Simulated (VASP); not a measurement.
ZnSe: single point with LDA

The system is ZnSe.

```
Zn Se
1.0
     4.10770    0.00000    0.00000
     0.00000    4.10770    0.00000
     0.00000    0.00000    6.07035
Zn Se
2 2
Direct
  0.00000 0.00000 0.00000
  0.50000 0.50000 0.00000
  0.00000 0.50000 0.24628
  0.50000 0.00000 0.75372
```

| Property | Result |
| --- | --- |
| Program | VASP 6.6.1 |
| Task | single point |
| Functional | LDA |
| Potentials or basis | VASP PAW LDA potentials, release 64 (Zn, Se) |
| Cutoff | 500 eV |
| k mesh | 4 × 4 × 3 |
| Occupations | gaussian, width 0.01 eV |
| Spin | no spin polarisation |

- Pressure: -4.3 GPa
- Largest force: 0.585 eV/Å
- Band gap on the k mesh: 1.72 eV

Forces on the atoms (eV/Å):
```
Zn   0.000  0.000  0.000
Zn   0.000  0.000  0.000
Se   0.000  0.000 -0.585
Se   0.000  0.000  0.585
```

Stress tensor (GPa, compression positive):
```
-4.51  0.00  0.00
 0.00 -4.51  0.00
 0.00  0.00 -4.03
```

Levels at points of the mesh, in eV from the valence-band top:
| k point | band 16 | band 17 | band 18 | band 19 | band 20 | band 21 |
| --- | --- | --- | --- | --- | --- | --- |
| (0.00, 0.00, 0.00) | -0.01 | 0.00 | 0.00 | 1.72 | 1.76 | 2.87 |
| (0.50, 0.00, 0.00) | -1.55 | -0.77 | -0.77 | 3.33 | 3.33 | 5.82 |
| (0.50, 0.50, 0.00) | -2.17 | -2.03 | -2.03 | 3.28 | 3.28 | 3.46 |

Run time: 21 s on 1 thread of AMD EPYC 7R13 Processor (Zen 3), with other jobs on the host, peak memory 0.14 GiB.

Caveat: the cell stands under tension. A k mesh can miss the band edges.
